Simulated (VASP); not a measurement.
Here is a VASP 6.6.1 calculation.

INCAR

```
PREC = Accurate ; ENCUT = 600
EDIFF = 1E-6 ; ISMEAR = 0
SIGMA = 0.1 ; LREAL = False
LASPH = True ; NELM = 200
ALGO = Normal ; ISIF = 2
LWAVE = False ; LCHARG = False
ISPIN = 2 ; MAGMOM = 3.02 3.02 0.51 0.51 0 0
LORBIT = 11 ; LMAXMIX = 4
GGA = PS ; NBANDS = 49
GGA_COMPAT = False
```

Contents of KPOINTS:

```
regular mesh
0
Gamma
  6 6 4
```

POSCAR

```
MnCoGe
1.0
    4.0266557896      0.0000000000      0.0000000000
   -2.0133278948      3.4871862061      0.0000000000
    0.0000000000      0.0000000000      5.0313846226
Mn Co Ge
2 2 2
Direct
    0.0000000000      0.0000000000      0.0000000000
    0.0000000000      0.0000000000      0.5000000000
    0.3333333333      0.6666666667      0.7500000000
    0.6666666667      0.3333333333      0.2500000000
    0.6666666667      0.3333333333      0.7500000000
    0.3333333333      0.6666666667      0.2500000000
```

Potentials or basis: VASP PAW PBE potentials, release 64 (Mn_pv, Co, Ge_d).

Launch:

```console
$ cat potpaw_PBE.64/Mn_pv/POTCAR potpaw_PBE.64/Co/POTCAR potpaw_PBE.64/Ge_d/POTCAR > POTCAR
$ mpirun -np 1 vasp_std > vasp.out
```

(1) Estimate the site moments.

(2) Predict the pressure.

(3) What does it give for the net moment?

Answers

(1) Mn +2.64; Co +0.47; Ge -0.08 μB.

(2) 0.5 GPa.

(3) 6.20 μB per cell.

Caveat: the PAW data sets were made with another functional, which shifts forces and pressure a little.

Run time: the PBEsol single point behind this (6 atoms in its input) took 4.6 min of wall time on one MPI rank of virtual AMD Turin. The host was shared with other jobs, which can slow a run.
